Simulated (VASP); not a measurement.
# H (Cmce) in VASP: single point with PBEsol

Aim: the single point of H with PBEsol.

All numbers are computed with VASP 6.6.1; they aren't measurements. Logs are shortened: lines on timing, memory, paths and dates and some standing lists are left out, and cuts for length are marked.

### Step 1. The cell of the first run

The structure is orthorhombic, space group Cmce (No. 64). Conventional cell: a = 5.395 Å, b = 5.278 Å, c = 3.918 Å, α = 90.00°, β = 90.00°, γ = 90.00°. Within 1.0 Å of H (site symmetry m) lie 1 H at 0.73 Å.

### Step 2. Single point, PBEsol

Input file INCAR:

```
PREC     = Accurate       # precision mode
ENCUT    = 500            # plane-wave cutoff, eV
EDIFF    = 1E-6           # SCF threshold, eV
ISMEAR   = 0              # smearing method
SIGMA    = 0.05           # smearing width, eV
LREAL    = F              # projectors in reciprocal space
LASPH    = T              # aspherical terms in the spheres
NELM     = 120            # most SCF steps
ALGO     = Normal         # electronic algorithm
ISIF     = 2              # what is computed and relaxed
LWAVE    = F              # write WAVECAR
LCHARG   = F              # write CHGCAR
GGA      = PS             # functional
NBANDS   = 10             # bands
GGA_COMPAT= F
```

Input file KPOINTS:

```
Automatic mesh
0
Gamma
  8 8 6
```

Input file POSCAR:

```
H
1.0
    2.6974208516     -2.6392497504      0.0000000000
    2.6974208516      2.6392497504      0.0000000000
    0.0000000000      0.0000000000      3.9178658620
H
4
Direct
    0.9532956300      0.0467043700      0.0685088900
    0.4532956300      0.5467043700      0.4314911100
    0.5467043700      0.4532956300      0.5685088900
    0.0467043700      0.9532956300      0.9314911100
```

Potentials or basis: VASP PAW PBE potentials, release 64 (H).

Started as:

```bash
cat potpaw_PBE.64/H/POTCAR > POTCAR
mpirun -np 1 vasp_std > vasp.out
```

OUTCAR:

```text
PREC = Accurate
   ENCUT = 500
   EDIFF = 1E-6
   ISMEAR = 0
   LREAL = F
   LASPH = T
   NELM = 120
   ISIF = 2
   GGA = PS

 ion  position               nearest neighbor table
   1  0.953  0.047  0.069-   4 0.73
   2  0.453  0.547  0.431-   3 0.73
   3  0.547  0.453  0.569-   2 0.73
   4  0.047  0.953  0.931-   1 0.73

  LATTYP: Found a base centered orthorhombic cell.
 ALAT       =     5.2784995008
 B/A-ratio  =     1.0220407717
 C/A-ratio  =     0.7422309809

  Lattice vectors:

 A1 = (  -2.6974208516,  -2.6392497504,   0.0000000000)
 A2 = (   2.6974208516,  -2.6392497504,   0.0000000000)
 A3 = (   0.0000000000,   0.0000000000,   3.9178658620)

Analysis of symmetry for initial positions (statically):
=====================================================================
 Subroutine PRICEL returns:
 Original cell was already a primitive cell.

 Routine SETGRP: Setting up the symmetry group for a
 base centered orthorhombic supercell.

 Subroutine GETGRP returns: Found  8 space group operations
 (whereof  4 operations were pure point group operations)
 out of a pool of  8 trial point group operations.

The static configuration has the point symmetry C_2h.
 The point group associated with its full space group is D_2h.

Analysis of symmetry for dynamics (positions and initial velocities):
=====================================================================
 Subroutine PRICEL returns:
 Original cell was already a primitive cell.

 Routine SETGRP: Setting up the symmetry group for a
 base centered orthorhombic supercell.

 Subroutine GETGRP returns: Found  8 space group operations
 (whereof  4 operations were pure point group operations)
 out of a pool of  8 trial point group operations.

The dynamic configuration has the point symmetry C_2h.
 The point group associated with its full space group is D_2h.

 Subroutine INISYM returns: Found  8 space group operations
 (whereof  4 operations are pure point group operations),
 and found     1 'primitive' translations

----------------------------------------------------------------------------------------

                                     Primitive cell

  volume of cell :      55.7839

  direct lattice vectors                    reciprocal lattice vectors
     2.697420852 -2.639249750  0.000000000     0.185362251 -0.189447778  0.000000000
     2.697420852  2.639249750  0.000000000     0.185362251  0.189447778  0.000000000
     0.000000000  0.000000000  3.917865862     0.000000000  0.000000000  0.255241000
[... 92 lines left out ...]
   IBRION =     -1    ionic relax: 0-MD 1-quasi-New 2-CG
   NFREE  =      0    steps in history (QN), initial steepest desc. (CG)
   ISIF   =      2    stress and relaxation
   ISYM   =      2    0-nonsym 1-usesym 2-fastsym
   POTIM  = 0.5000    time-step for ionic-motion
   TEBEG  =    0.0;   TEEND  =   0.0 temperature during run
   PSTRESS=    0.0 pullay stress
   NELECT =       4.0000    total number of electrons
   NUPDOWN=      -1.0000    fix difference up-down
   EMIN   =  10.00;   EMAX   =-10.00  energy-range for DOS
   EFERMI =   0.00;   METHOD = LEGACY
   ISMEAR =     0;   SIGMA  =   0.05  broadening in eV -4-tet -1-fermi 0-gaus
   EFERMI_NEDOS =   21; number of points for ismear=-14 and -15
   IALGO  =     38    algorithm
   IMIX   =      4    mixing-type and parameters
     AMIX     =   0.40;   BMIX     =  1.00
     AMIX_MAG =   1.60;   BMIX_MAG =  1.00
  volume/ion in A,a.u.               =      13.95        94.11
  Fermi-wavevector in a.u.,A,eV,Ry     =   0.680130  1.285259  6.293739  0.462577
  Thomas-Fermi vector in A             =   1.758530
   LORBIT       =      0    0 simple, 1 ext, 2 COOP (PROOUT), +10 PAW based schemes
   GGA     = PS    functional components
   LHFCALC =     F    Hartree Fock is set to
   AEXX    =    0.0000 exact exchange contribution
   IVDW    =     0    specifies the selected vdW correction
   LEPSILON=     F    determine dielectric tensor
   LRPA    =     F    only Hartree local field effects (RPA)
 non-spin polarized calculation
 Gauss-broadening in eV      SIGMA  =   0.05
  energy-cutoff  :      500.00
  volume of cell :       55.78
 maximum number of plane-waves:      1434
   NGX = 13   NGY = 13   NGZ = 15

 number of electron       4.0000003 magnetization

 Free energy of the ion-electron system (eV)
  ---------------------------------------------------
  ext. energy  EPLUGINS =         0.00000000
  ---------------------------------------------------
  free energy    TOTEN  =       -13.02235958 eV

  energy without entropy =      -13.02235958  energy(sigma->0) =      -13.02235958

 E-fermi :  -8.1880     XC(G=0):  -4.8736

 val. band max:       -8.4721817180   @ k =   0.0000   0.0000   0.0000
 cond. band min:       0.8362920566   @ k =   0.5000   0.0000   0.5000
 fundamental gap:      9.3084737746
 Fermi energy:        -8.1880079826

 k-point     1 :       0.0000    0.0000    0.0000
  band No.  band energies     occupation
      1     -10.2842      2.00000
      2      -8.4722      2.00000
      3       3.7592      0.00000
      4       4.1288      0.00000
      5       4.2435      0.00000
      6       6.2358      0.00000
      7       7.3830      0.00000
      8       7.9778      0.00000
      9      10.8034      0.00000
     10      11.3677      0.00000
[... 287 lines left out ...]
 k-point    24 :       0.2500    0.0000    0.1667
  band No.  band energies     occupation
      1      -9.8727      2.00000
      2      -8.7221      2.00000
      3       2.4152      0.00000
      4       2.7044      0.00000
      5       4.8393      0.00000
      6       6.1778      0.00000
      7       9.1433      0.00000
      8       9.3306      0.00000
      9      10.6394      0.00000
     10      11.5170      0.00000

 [... further k-points ...]
[... 5 lines left out ...]
  --------------------------------------------------------------------------------------
  -------------------------------------------------------------------------------------
  Total       -0.0559903      0.6552855      0.8143512      0.0000000      0.0000000      0.0000000
  in kB       -1.6081054     18.8205538     23.3891029      0.0000000      0.0000000      0.0000000
  external PRESSURE =      13.5338504 kB  Pullay stress =       0.0000000 kB

 VOLUME and BASIS-vectors are now :
 -----------------------------------------------------------------------------
  energy-cutoff  :      500.00
  volume of cell :       55.78
      direct lattice vectors                 reciprocal lattice vectors
     2.697420852 -2.639249750  0.000000000     0.185362251 -0.189447778  0.000000000
     2.697420852  2.639249750  0.000000000     0.185362251  0.189447778  0.000000000
     0.000000000  0.000000000  3.917865862     0.000000000  0.000000000  0.255241000

 POSITION                                       TOTAL-FORCE (eV/Angst)
 -----------------------------------------------------------------------------------
      2.69742     -2.39272      0.26841         0.000000      0.753350      0.822273
      2.69742      0.24653      1.69052         0.000000      0.753350     -0.822273
      2.69742     -0.24653      2.22734         0.000000     -0.753350      0.822273
      2.69742      2.39272      3.64946         0.000000     -0.753350     -0.822273
 -----------------------------------------------------------------------------------
    total drift:                                0.000000     -0.000000     -0.000000

  FREE ENERGIE OF THE ION-ELECTRON SYSTEM (eV)
  ---------------------------------------------------
  free  energy   TOTEN  =       -13.0223595768 eV

  energy  without entropy=      -13.0223595768  energy(sigma->0) =      -13.02235958
```

stdout:

```text
POSCAR found type information on POSCAR H
 POSCAR found :  1 types and       4 ions
 scaLAPACK will be used
 -----------------------------------------------------------------------------
|                                                                             |
|                                                                             |
|     You enforced a specific xc type in the INCAR file but a different       |
|     I HOPE YOU KNOW WHAT YOU ARE DOING!                                     |
|                                                                             |
 -----------------------------------------------------------------------------

 LDA part: xc-table for (Slater+PW92), standard interpolation
 POSCAR, INCAR and KPOINTS ok, starting setup
 FFT: planning ... GRIDC
 FFT: planning ... GRID_SOFT
 FFT: planning ... GRID
 WAVECAR not read
 entering main loop
```

It used 34 s of CPU time on 1 thread of Intel Xeon 8481C, on a shared host.

Results:

| Quantity | Value |
| --- | --- |
| Free energy | -13.0224 eV |
| Pressure | 1.4 GPa |
| Largest force | 1.115 eV/Å |
| Band gap on the k mesh | 9.31 eV (least direct gap 9.83 eV) |

Forces in eV/Å, atoms in the order of the input:
```
H    0.000  0.753  0.822
H    0.000  0.753 -0.822
H    0.000 -0.753  0.822
H    0.000 -0.753 -0.822
```

Caveat: this functional lacks dispersion, which holds the molecules together, so the pressure and a relaxed volume are unreliable; the PAW data sets were made with another functional, which shifts forces and pressure a little. A k mesh can miss the band edges.
